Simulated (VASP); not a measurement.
# AlNi3 (I4/mmm) in VASP: notebook

The runs below take AlNi3 through single point, with PBEsol.

All numbers are computed with VASP 6.6.1; they aren't measurements. Logs are shortened: lines on timing, memory, paths and dates and some standing lists are left out, and cuts for length are marked.

### 1 The cell of the first run

Symmetry: I4/mmm, No. 139, tetragonal system. The conventional cell has a = 4.299 Å, b = 4.299 Å, c = 4.742 Å, α = 90.00°, β = 90.00°, γ = 90.00°. Al (site symmetry 4/mmm) has 14 Ni at 2.37 to 3.04 Å within 3.1 Å. Ni (site symmetry -4m2) has 10 Ni at 2.37 to 3.04 Å and 4 Al at 2.45 Å within 3.1 Å. Within 3.1 Å of Ni (site symmetry 4/mmm) lie 6 Al at 2.37 to 3.04 Å and 8 Ni at 2.45 Å.

### 2 Single point, PBEsol

File INCAR:

```
SYSTEM = AlNi3
ALGO = Fast
EDIFF = 1E-6
ENCUT = 520
GGA = PS
ISIF = 2
ISMEAR = 0
LASPH = .TRUE.
LCHARG = .FALSE.
LREAL = .FALSE.
LWAVE = .FALSE.
NBANDS = 24
NELM = 100
PREC = Accurate
SIGMA = 0.15
```

File KPOINTS:

```
k-points
0
G
  16 16 16
  0 0 0
```

File POSCAR:

```
AlNi3
1.0
    0.0000000000      3.0400412545      2.3712321785
    3.0400412545      0.0000000000      2.3712321785
    3.0400412545      3.0400412545      0.0000000000
Al Ni
1 3
Direct
    0.5000000000      0.5000000000      0.5000000000
    0.2500000000      0.2500000000      0.2500000000
    0.0000000000      0.0000000000      0.0000000000
    0.7500000000      0.7500000000      0.7500000000
```

Potentials or basis: VASP PAW PBE potentials, release 64 (Al, Ni).

The run is started by

```
cat potpaw_PBE.64/Al/POTCAR potpaw_PBE.64/Ni/POTCAR > POTCAR
mpirun -np 1 vasp_std > vasp.out
```

OUTCAR:

```text
SYSTEM = AlNi3
   EDIFF = 1E-6
   ENCUT = 520
   GGA = PS
   ISIF = 2
   ISMEAR = 0
   LASPH = .TRUE.
   LREAL = .FALSE.
   NELM = 100
   PREC = Accurate

 ion  position               nearest neighbor table
   1  0.500  0.500  0.500-   3 2.37   3 2.37   4 2.45   2 2.45   4 2.45   2 2.45   2 2.45   4 2.45
                             4 2.45   2 2.45   3 3.04   3 3.04   3 3.04   3 3.04
   2  0.250  0.250  0.250-   4 2.37   4 2.37   3 2.45   1 2.45   3 2.45   1 2.45   3 2.45   1 2.45
                             1 2.45   3 2.45   4 3.04   4 3.04   4 3.04   4 3.04
   3  0.000  0.000  0.000-   1 2.37   1 2.37   4 2.45   4 2.45   2 2.45   2 2.45   4 2.45   2 2.45
                             2 2.45   4 2.45   1 3.04   1 3.04   1 3.04   1 3.04
   4  0.750  0.750  0.750-   2 2.37   2 2.37   3 2.45   1 2.45   3 2.45   1 2.45   1 2.45   3 2.45
                             3 2.45   1 2.45   2 3.04   2 3.04   2 3.04   2 3.04

  LATTYP: Found a body centered tetragonal cell.
 ALAT       =     4.2992675723
 C/A-ratio  =     1.1030865786

  Lattice vectors:

 A1 = (   0.0000000000,  -3.0400412545,  -2.3712321785)
 A2 = (   0.0000000000,   3.0400412545,  -2.3712321785)
 A3 = (   3.0400412545,   0.0000000000,   2.3712321785)

Analysis of symmetry for initial positions (statically):
=====================================================================
 Subroutine PRICEL returns:
 Original cell was already a primitive cell.

 Routine SETGRP: Setting up the symmetry group for a
 body centered tetragonal supercell.

 Subroutine GETGRP returns: Found 16 space group operations
 (whereof 16 operations were pure point group operations)
 out of a pool of 16 trial point group operations.

The static configuration has the point symmetry D_4h.

Analysis of symmetry for dynamics (positions and initial velocities):
=====================================================================
 Subroutine PRICEL returns:
 Original cell was already a primitive cell.

 Routine SETGRP: Setting up the symmetry group for a
 body centered tetragonal supercell.

 Subroutine GETGRP returns: Found 16 space group operations
 (whereof 16 operations were pure point group operations)
 out of a pool of 16 trial point group operations.

The dynamic configuration has the point symmetry D_4h.

 Subroutine INISYM returns: Found 16 space group operations
 (whereof 16 operations are pure point group operations),
 and found     1 'primitive' translations

----------------------------------------------------------------------------------------

                                     Primitive cell

  volume of cell :      43.8291

  direct lattice vectors                    reciprocal lattice vectors
     0.000000000  3.040041255  2.371232179    -0.164471452  0.164471452  0.210860836
     3.040041255  0.000000000  2.371232179     0.164471452 -0.164471452  0.210860836
     3.040041255  3.040041255  0.000000000     0.164471452  0.164471452 -0.210860836

  length of vectors
     3.855462731  3.855462731  4.299267572     0.313949056  0.313949056  0.313949056

  position of ions in fractional coordinates (direct lattice)
     0.500000000  0.500000000  0.500000000
     0.250000000  0.250000000  0.250000000
     0.000000000  0.000000000  0.000000000
     0.750000000  0.750000000  0.750000000

  ion indices of the primitive-cell ions
   primitive index   ion index
                 1           1
                 2           2
                 3           3
                 4           4

----------------------------------------------------------------------------------------

 KPOINTS: k-points

Automatic generation of k-mesh.
 Grid dimensions read from file:
 generate k-points for:   16   16   16

 Generating k-lattice:

  Cartesian coordinates                     Fractional coordinates (reciprocal lattice)
    -0.010279466  0.010279466  0.013178802     0.062500000  0.000000000  0.000000000
     0.010279466 -0.010279466  0.013178802     0.000000000  0.062500000  0.000000000
     0.010279466  0.010279466 -0.013178802     0.000000000  0.000000000  0.062500000

  Length of vectors
     0.019621816  0.019621816  0.019621816

  Shift w.r.t. Gamma in fractional coordinates (k-lattice)
     0.000000000  0.000000000  0.000000000

 Subroutine IBZKPT returns following result:
 ===========================================

 Found    349 irreducible k-points:

 Following reciprocal coordinates:
            Coordinates               Weight
  0.000000  0.000000  0.000000      1.000000
  0.062500  0.000000  0.000000      8.000000
  0.125000  0.000000  0.000000      8.000000
  0.187500  0.000000  0.000000      8.000000
  0.250000  0.000000  0.000000      8.000000
  0.312500 -0.000000  0.000000      8.000000
[... 16 lines left out ...]
 -0.125000  0.062500  0.000000      8.000000
 -0.062500  0.062500  0.000000      4.000000
 [... further k-points ...]
   k-points           NKPTS =    349   k-points in BZ     NKDIM =    349   number of bands    NBANDS=     24
   number of dos      NEDOS =    301   number of ions     NIONS =      4
   total plane-waves  NPLWV =  28800
   dimension x,y,z NGX =    30 NGY =   30 NGZ =   32
   dimension x,y,z NGXF=    60 NGYF=   60 NGZF=   64
   ions per type =               1   3
   NGX,Y,Z   is equivalent  to a cutoff of  12.94, 12.94, 12.37 a.u.
   NGXF,Y,Z  is equivalent  to a cutoff of  25.87, 25.87, 24.75 a.u.
 SYSTEM =  AlNi3
   PREC   = accura    normal or accurate (medium, high low for compatibility)
   ISTART =      0    job   : 0-new  1-cont  2-samecut
   ICHARG =      2    charge: 1-file 2-atom 10-const
   ISPIN  =      1    spin polarized calculation?
   LNONCOLLINEAR =      F non collinear calculations
   LSORBIT =      F    spin-orbit coupling
   LASPH  =      T    aspherical Exc in radial PAW
   ENCUT  =  520.0 eV  38.22 Ry    6.18 a.u.   7.17  7.17  7.99*2*pi/ulx,y,z
   NELM   =    100;   NELMIN=  2; NELMDL= -5     # of ELM steps
   EDIFF  = 0.1E-05   stopping-criterion for ELM
   LREAL  =      F    real-space projection
   EDIFFG = 0.1E-04   stopping-criterion for IOM
   NSW    =      0    number of steps for IOM
   IBRION =     -1    ionic relax: 0-MD 1-quasi-New 2-CG
   NFREE  =      0    steps in history (QN), initial steepest desc. (CG)
   ISIF   =      2    stress and relaxation
   ISYM   =      2    0-nonsym 1-usesym 2-fastsym
   POTIM  = 0.5000    time-step for ionic-motion
   TEBEG  =    0.0;   TEEND  =   0.0 temperature during run
   PSTRESS=    0.0 pullay stress
   NELECT =      33.0000    total number of electrons
   NUPDOWN=      -1.0000    fix difference up-down
   EMIN   =  10.00;   EMAX   =-10.00  energy-range for DOS
   EFERMI =   0.00;   METHOD = LEGACY
   ISMEAR =     0;   SIGMA  =   0.15  broadening in eV -4-tet -1-fermi 0-gaus
   EFERMI_NEDOS =   21; number of points for ismear=-14 and -15
   IALGO  =     68    algorithm
   IMIX   =      4    mixing-type and parameters
     AMIX     =   0.40;   BMIX     =  1.00
     AMIX_MAG =   1.60;   BMIX_MAG =  1.00
  volume/ion in A,a.u.               =      10.96        73.94
  Fermi-wavevector in a.u.,A,eV,Ry     =   1.489333  2.814431 30.179255  2.218113
  Thomas-Fermi vector in A             =   2.602255
   LORBIT       =      0    0 simple, 1 ext, 2 COOP (PROOUT), +10 PAW based schemes
   GGA     = PS    functional components
   LHFCALC =     F    Hartree Fock is set to
   AEXX    =    0.0000 exact exchange contribution
   IVDW    =     0    specifies the selected vdW correction
   LEPSILON=     F    determine dielectric tensor
   LRPA    =     F    only Hartree local field effects (RPA)
 non-spin polarized calculation
 RMM-DIIS sequential band-by-band and
 Gauss-broadening in eV      SIGMA  =   0.15
  energy-cutoff  :      520.00
  volume of cell :       43.83
 maximum number of plane-waves:      1208
 NGX is ok and might be reduce to    30

 number of electron      32.9999998 magnetization

 Free energy of the ion-electron system (eV)
  ---------------------------------------------------
  ext. energy  EPLUGINS =         0.00000000
  ---------------------------------------------------
  free energy    TOTEN  =       -23.69417421 eV

  energy without entropy =      -23.64314523  energy(sigma->0) =      -23.66865972

 E-fermi :   9.8010     XC(G=0): -12.9709

 val. band max:        9.7988135560   @ k =  -0.4375   0.1250   0.3125
 cond. band min:       9.8019649720   @ k =   0.4375   0.0000   0.3750
 fundamental gap:      0.0031514161
 Fermi energy:         9.8009519587

 k-point     1 :       0.0000    0.0000    0.0000
  band No.  band energies     occupation
      1      -0.3776      2.00000
      2       6.0552      2.00000
      3       6.1557      2.00000
      4       6.2289      2.00000
      5       6.2289      2.00000
      6       6.8359      2.00000
[... 16 lines left out ...]
     23      17.5493      0.00000
     24      17.8477      0.00000

 k-point     2 :       0.0625    0.0000    0.0000
  band No.  band energies     occupation
      1      -0.3174      2.00000
      2       6.0427      2.00000
      3       6.1153      2.00000
      4       6.2671      2.00000
      5       6.2710      2.00000
      6       6.8196      2.00000
[... 16 lines left out ...]
     23      17.5372      0.00000
     24      18.0672      0.00000

 k-point     3 :       0.1250    0.0000    0.0000
  band No.  band energies     occupation
      1      -0.1377      2.00000
      2       6.0261      2.00000
      3       6.0530      2.00000
      4       6.3060      2.00000
      5       6.3743      2.00000
      6       6.7874      2.00000
[... 16 lines left out ...]
     23      17.7023      0.00000
     24      18.5827      0.00000
[... 514 lines left out ...]
 k-point    23 :      -0.1250    0.0625    0.0000
  band No.  band energies     occupation
      1      -0.0568      2.00000
      2       5.9229      2.00000
      3       5.9721      2.00000
      4       6.3455      2.00000
      5       6.4514      2.00000
      6       6.8567      2.00000
[... 16 lines left out ...]
     23      17.6291      0.00000
     24      17.9290      0.00000

 k-point    24 :      -0.0625    0.0625    0.0000
  band No.  band energies     occupation
      1      -0.2465      2.00000
      2       5.9948      2.00000
      3       6.0174      2.00000
      4       6.3096      2.00000
      5       6.3451      2.00000
      6       6.8528      2.00000
[... 16 lines left out ...]
     23      17.3196      0.00000
     24      17.6725      0.00000

 [... further k-points ...]

------------------------ aborting loop because EDIFF is reached ----------------------------------------

  FORCE on cell =-STRESS in cart. coord.  units (eV):
  Direction    XX          YY          ZZ          XY          YZ          ZX
  --------------------------------------------------------------------------------------
  -------------------------------------------------------------------------------------
  Total       -1.3835429     -1.3835429      6.4544904      0.0000000      0.0000000      0.0000000
  in kB      -50.5755008    -50.5755008    235.9443130      0.0000000      0.0000000      0.0000000
  external PRESSURE =      44.9311038 kB  Pullay stress =       0.0000000 kB

 VOLUME and BASIS-vectors are now :
 -----------------------------------------------------------------------------
  energy-cutoff  :      520.00
  volume of cell :       43.83
      direct lattice vectors                 reciprocal lattice vectors
     0.000000000  3.040041255  2.371232179    -0.164471452  0.164471452  0.210860836
     3.040041255  0.000000000  2.371232179     0.164471452 -0.164471452  0.210860836
     3.040041255  3.040041255  0.000000000     0.164471452  0.164471452 -0.210860836

 POSITION                                       TOTAL-FORCE (eV/Angst)
 -----------------------------------------------------------------------------------
      3.04004      3.04004      2.37123        -0.000000      0.000000     -0.000000
      1.52002      1.52002      1.18562         0.000000     -0.000000      0.000000
      0.00000      0.00000      0.00000         0.000000     -0.000000     -0.000000
      4.56006      4.56006      3.55685         0.000000     -0.000000     -0.000000
 -----------------------------------------------------------------------------------
    total drift:                                0.000000     -0.000000      0.000000

  FREE ENERGIE OF THE ION-ELECTRON SYSTEM (eV)
  ---------------------------------------------------
  free  energy   TOTEN  =       -23.6941742131 eV

  energy  without entropy=      -23.6431452330  energy(sigma->0) =      -23.66865972
```

Run time: 3.3 min. Hardware: 1 thread of Intel Xeon 6975P-C (Granite Rapids), shared host; peak memory 0.41 GiB.

What came out:

* Free energy: -23.6942 eV
* Pressure: 4.5 GPa
* Band gap on the k mesh: zero (an odd number of electrons rules out a gap without spin polarisation)

Stress tensor (GPa, compression positive):
```
-5.06  0.00  0.00
 0.00 -5.06  0.00
 0.00  0.00 23.59
```

Caveat: the stress differs along the axes, from -5 to 24 GPa; the PAW data sets were made with another functional, which shifts forces and pressure a little.

### 3 Single point, PBEsol

File INCAR:

```
SYSTEM = AlNi3
ALGO = Fast
EDIFF = 1E-7
ENCUT = 520
GGA = PS
ISIF = 2
ISMEAR = 0
LASPH = .True.
LCHARG = .False.
LREAL = .False.
LWAVE = .False.
NBANDS = 24
NELM = 100
PREC = Accurate
SIGMA = 0.15
```

File KPOINTS:

```
k-points
0
Gamma
  16 16 16
  0 0 0
```

File POSCAR:

```
AlNi3
1.0
    0.0000000000      2.5640700979      3.3332911272
    2.5640700979      0.0000000000      3.3332911272
    2.5640700979      2.5640700979      0.0000000000
Al Ni
1 3
Direct
    0.5000000000      0.5000000000      0.5000000000
    0.2500000000      0.2500000000      0.2500000000
    0.0000000000      0.0000000000      0.0000000000
    0.7500000000      0.7500000000      0.7500000000
```

Potentials or basis: VASP PAW PBE potentials, release 64 (Al, Ni).

The run is started by

```
cat potpaw_PBE.64/Al/POTCAR potpaw_PBE.64/Ni/POTCAR > POTCAR
mpirun -np 1 vasp_std > vasp.out
```

OUTCAR:

```text
SYSTEM = AlNi3
   EDIFF = 1E-7
   ENCUT = 520
   GGA = PS
   ISIF = 2
   ISMEAR = 0
   LASPH = .True.
   LREAL = .False.
   NELM = 100
   PREC = Accurate

 ion  position               nearest neighbor table
   1  0.500  0.500  0.500-   2 2.46   2 2.46   4 2.46   4 2.46   2 2.46   2 2.46   4 2.46   4 2.46
                             3 2.56   3 2.56   3 2.56   3 2.56
   2  0.250  0.250  0.250-   3 2.46   1 2.46   3 2.46   1 2.46   3 2.46   3 2.46   1 2.46   1 2.46
                             4 2.56   4 2.56   4 2.56   4 2.56
[... 855 lines left out ...]
  --------------------------------------------------------------------------------------
  -------------------------------------------------------------------------------------
  Total       -0.0804290     -0.0804290      0.1473280      0.0000000     -0.0000000      0.0000000
  in kB       -2.9400863     -2.9400863      5.3855854      0.0000000     -0.0000000      0.0000000
  external PRESSURE =      -0.1648624 kB  Pullay stress =       0.0000000 kB

 VOLUME and BASIS-vectors are now :
 -----------------------------------------------------------------------------
  energy-cutoff  :      520.00
  volume of cell :       43.83
      direct lattice vectors                 reciprocal lattice vectors
     0.000000000  2.564070098  3.333291127    -0.195002469  0.195002469  0.150001899
     2.564070098  0.000000000  3.333291127     0.195002469 -0.195002469  0.150001899
     2.564070098  2.564070098  0.000000000     0.195002469  0.195002469 -0.150001899

 POSITION                                       TOTAL-FORCE (eV/Angst)
 -----------------------------------------------------------------------------------
      2.56407      2.56407      3.33329        -0.000000      0.000000      0.000000
      1.28204      1.28204      1.66665         0.000000      0.000000     -0.000000
      0.00000      0.00000      0.00000        -0.000000      0.000000      0.000000
      3.84611      3.84611      4.99994        -0.000000     -0.000000      0.000000
 -----------------------------------------------------------------------------------
    total drift:                                0.000000     -0.000000      0.000000

  FREE ENERGIE OF THE ION-ELECTRON SYSTEM (eV)
  ---------------------------------------------------
  free  energy   TOTEN  =       -24.1857166681 eV

  energy  without entropy=      -24.1391321259  energy(sigma->0) =      -24.16242440
```

OSZICAR:

```text
N       E                     dE             d eps       ncg     rms          rms(c)
DAV:   1     0.185208827703E+03    0.18521E+03   -0.14259E+04 16968   0.176E+03
DAV:   2    -0.195368759953E+02   -0.20475E+03   -0.19297E+03 16784   0.321E+02
DAV:   3    -0.284352209289E+02   -0.88983E+01   -0.85076E+01 20360   0.923E+01
DAV:   4    -0.285668883537E+02   -0.13167E+00   -0.13159E+00 20944   0.974E+00
DAV:   5    -0.285709598836E+02   -0.40715E-02   -0.40714E-02 21360   0.157E+00    0.204E+01
RMM:   6    -0.289633978235E+02   -0.39244E+00   -0.46548E+01 18289   0.803E+01    0.206E+01
RMM:   7    -0.242615487275E+02    0.47018E+01   -0.13330E+01 17047   0.450E+01    0.348E+00
RMM:   8    -0.244871649545E+02   -0.22562E+00   -0.36818E-01 18137   0.602E+00    0.649E+00
RMM:   9    -0.241968005289E+02    0.29036E+00   -0.24630E-01 18074   0.565E+00    0.755E-01
RMM:  10    -0.241866628425E+02    0.10138E-01   -0.23642E-02 18178   0.117E+00    0.408E-01
RMM:  11    -0.241855765743E+02    0.10863E-02   -0.74427E-03 20252   0.831E-01    0.137E-01
RMM:  12    -0.241856798697E+02   -0.10330E-03   -0.15473E-03 20770   0.332E-01    0.660E-02
RMM:  13    -0.241857120979E+02   -0.32228E-04   -0.37764E-04 23612   0.120E-01    0.339E-02
RMM:  14    -0.241857136375E+02   -0.15396E-05   -0.63835E-05 19061   0.738E-02    0.931E-03
RMM:  15    -0.241857165084E+02   -0.28708E-05   -0.37073E-05 25032   0.354E-02    0.240E-03
RMM:  16    -0.241857165544E+02   -0.45995E-07   -0.19833E-06 20635   0.852E-03    0.135E-03
RMM:  17    -0.241857166786E+02   -0.12424E-06   -0.32231E-07 12708   0.367E-03    0.558E-04
RMM:  18    -0.241857166681E+02    0.10496E-07   -0.74427E-08 10490   0.242E-03
   1 F= -.24185717E+02 E0= -.24162424E+02  d E =-.465845E-01
```

It took 3 min on 1 thread of Intel Xeon 6975P-C (Granite Rapids), shared host; peak memory 0.41 GiB.

What came out:

```
Free energy            : -24.1857 eV
Pressure               : 0.0 GPa
Band gap on the k mesh : zero (an odd number of electrons rules out a gap without spin polarisation)
```

Levels at points of the mesh, in eV from the Fermi level:
| k point | band 14 | band 15 | band 16 | band 17 | band 18 | band 19 |
| --- | --- | --- | --- | --- | --- | --- |
| (0.00, 0.00, 0.00) | -0.60 | -0.55 | -0.03 | 2.20 | 5.63 | 5.63 |
| (0.50, 0.00, 0.00) | -0.92 | -0.90 | -0.23 | -0.02 | 2.28 | 3.41 |
| (0.50, 0.50, 0.00) | -0.22 | -0.22 | -0.22 | -0.03 | 0.27 | 0.27 |
| (0.50, 0.00, 0.50) | -0.96 | -0.82 | -0.47 | -0.38 | -0.27 | 0.79 |

Caveat: the PAW data sets were made with another functional, which shifts forces and pressure a little. Spin polarisation is off, so any magnetic state and its effect on volume and gap are missing.
